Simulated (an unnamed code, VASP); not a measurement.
**YS: VASP beside the unnamed code**

POSCAR

```
YS
1.0
    3.4501200148      0.0000000000      0.0000000000
    0.0000000000      3.4501200148      0.0000000000
    0.0000000000      0.0000000000      3.4501200148
Y S
1 1
Direct
    0.0000000000      0.0000000000      0.0000000000
    0.5000000000      0.5000000000      0.5000000000
```

Contents of INCAR.step1:

```
PREC     = Accurate       # precision mode
ENCUT    = 550            # plane-wave cutoff, eV
ISMEAR   = 0              # smearing method
SIGMA    = 0.05           # smearing width, eV
LREAL    = F              # projectors in reciprocal space
LASPH    = T              # aspherical terms in the spheres
NELM     = 120            # most SCF steps
NBANDS   = 16             # bands
GGA      = PE             # functional
ALGO     = Normal         # electronic algorithm
EDIFF    = 1E-5           # SCF threshold, eV
LWAVE    = T              # write WAVECAR
LCHARG   = F              # write CHGCAR
GGA_COMPAT= F
```

Contents of INCAR.step2:

```
PREC     = Accurate       # precision mode
ENCUT    = 550            # plane-wave cutoff, eV
EDIFF    = 1E-6           # SCF threshold, eV
ISMEAR   = 0              # smearing method
SIGMA    = 0.05           # smearing width, eV
LREAL    = F              # projectors in reciprocal space
LASPH    = T              # aspherical terms in the spheres
NELM     = 120            # most SCF steps
ALGO     = Normal         # electronic algorithm
ISIF     = 2              # what is computed and relaxed
LWAVE    = F              # write WAVECAR
LCHARG   = F              # write CHGCAR
METAGGA  = R2SCAN         # meta-GGA
LMIXTAU  = T            
NBANDS   = 16             # bands
ISTART   = 1            
GGA_COMPAT= F
```

The input KPOINTS:

```
Automatic mesh
0
Gamma
  10 10 10
```

Input for the unnamed code:

```yaml
crystal:
  lattice:
    - [3.4501200148, 0.0, 0.0]
    - [0.0, 3.4501200148, 0.0]
    - [0.0, 0.0, 3.4501200148]
  atoms:
    - { symbol: "Y", position: [0.0, 0.0, 0.0] }
    - { symbol: S, position: [0.5, 0.5, 0.5] }
basis:
  ecutwfc: 500
  ecutrho_ratio: 4
kpoints:
  mp_grid: { grid: [10, 10, 10] }
hamiltonian:
  xc: r2scan
scf:
  occupations: { method: gaussian, width: 0.05 }
output:
  forces: true
  stress: true
  eigenvalues: true
  write_density: true
  write_potential: true
  elf: true
  volumetric_format: npy
```

Alike in both runs: task single point; functional r2SCAN; k mesh 10 × 10 × 10; occupations gaussian, width 0.05 eV; no spin polarisation.

|  | VASP | unnamed code |
| --- | --- | --- |
| version | VASP 6.6.1 | unnamed code |
| potentials or method | VASP PAW PBE potentials, release 64 (Y_sv, S) | scalar-relativistic, plane waves, PAW |
| plane-wave cutoff (eV) | 550 | 500 |
| valence electrons in the cell | 17 | 17 |

```csv
,VASP,unnamed code,unnamed code less VASP
gap on the k mesh at the Fermi level (eV),none,none,-
pressure (GPa),-3.5,-3.5,-0.01
```

VASP's potentials were made for PBE, not for r2SCAN. A gap of «none» marks a metal or a gap that the smearing closes.

Time and hardware:

- unnamed code: 3.1 s of wall time on 2 threads of an Arm Neoverse V2, started by `dft run input.yaml --threads 2 --pin off --max-ram 2662MiB --backend cpu --events-out ev --progress --plain --runs-dir out`.

Each run was timed once on a host shared with other jobs, which can slow it. A run may also have computed things that aren't shown. The unnamed code was a development build. These times show the scale of the cost.
